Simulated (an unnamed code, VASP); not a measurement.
## AlNi: VASP beside the unnamed code

Contents of INCAR:

```
SYSTEM = AlNi
PREC     = Accurate       ! precision mode
ENCUT    = 600            ! plane-wave cutoff, eV
EDIFF    = 1E-7           ! SCF threshold, eV
ISMEAR   = 0              ! smearing method
SIGMA    = 0.1            ! smearing width, eV
LREAL    = .FALSE.        ! projectors in reciprocal space
LASPH    = .TRUE.         ! aspherical terms in the spheres
NELM     = 120            ! most SCF steps
ALGO     = Normal         ! electronic algorithm
ISIF     = 3              ! what is computed and relaxed
LWAVE    = .FALSE.        ! write WAVECAR
LCHARG   = .FALSE.        ! write CHGCAR
GGA      = PE             ! functional
IBRION   = 2              ! ionic algorithm
NSW      = 90             ! ionic steps
EDIFFG   = -0.04          ! ionic threshold
GGA_COMPAT= .FALSE.      
NELMIN   = 4
```

KPOINTS

```
Automatic mesh
0
G
  6 6 6
  0 0 0
```

POSCAR

```
AlNi
1.0
    0.0000000000      2.3127756267      2.3127756267
    2.3127756267      0.0000000000      2.3127756267
    2.3127756267      2.3127756267      0.0000000000
Al Ni
1 1
Direct
    0.0000000000      0.0000000000      0.0000000000
    0.7500000000      0.7500000000      0.7500000000
```

Input for the unnamed code:

```yaml
crystal:
  lattice:
    - [0.0, 2.3127756267, 2.3127756267]
    - [2.3127756267, 0.0, 2.3127756267]
    - [2.3127756267, 2.3127756267, 0.0]
  atoms:
    - { symbol: Al, position: [0.0, 0.0, 0.0] }
    - { symbol: Ni, position: [0.75, 0.75, 0.75] }
basis:
  ecutwfc: 420
kpoints:
  mp_grid: { grid: [6, 6, 6] }
hamiltonian:
  xc: pbe
scf:
  occupations: { method: gaussian, width: 0.1 }
  lower_state_search: "off"
output:
  forces: true
  stress: true
  eigenvalues: true
relax:
  adjacent_minimum: "off"
  f_tol: 0.04
  max_steps: 70
  cell: { stress_tol: 0.4 }
```

Alike in both runs: task relaxation of cell and atoms; functional PBE; k mesh 6 × 6 × 6; occupations gaussian, width 0.1 eV; no spin polarisation.

|  | VASP | unnamed code |
| --- | --- | --- |
| version | VASP 6.6.1 | unnamed code |
| potentials or method | VASP PAW PBE potentials, release 64 (Al, Ni), cutoff 600 eV | scalar-relativistic, plane waves, PAW |
| valence electrons in the cell | 13 | 21 |

```tsv
	VASP	unnamed code	unnamed code less VASP
gap on the k mesh at the Fermi level, each at its own relaxed structure (eV)	none	none	-
relaxed volume (Å³/atom)	19.33	19.27	-0.063
relaxed cell length with the largest relative difference (Å)	3.795	3.791	-0.0041
```

A gap of «none» marks a metal or a gap that the smearing closes. VASP's potentials hold 13 valence electrons a cell and the unnamed code's 21, so a difference there can come from the potentials and not from the codes.

The k mesh is coarse, so the values compare programs but aren't converged. Noted on VASP's run: the volume moved by over 15 %.

Cost of the runs:

|  | VASP | unnamed code |
| --- | --- | --- |
| wall time | not given | 22 s |
| run on | 1 core | 1 thread |
| processor | Intel Xeon 6975P-C (Granite Rapids) | not recorded |
| launch command | `mpirun -np 1 vasp_std > vasp.out` | `dft run input.yaml --threads 1 --pin off --max-ram 2560MiB --backend cpu --events-out ev --progress --plain --runs-dir out` |

Each time is that of a single run on a host shared with other jobs, which can slow it. The unnamed code's time covers its whole relaxation, of 9 steps. The unnamed code was a development build. These times show the scale of the cost.
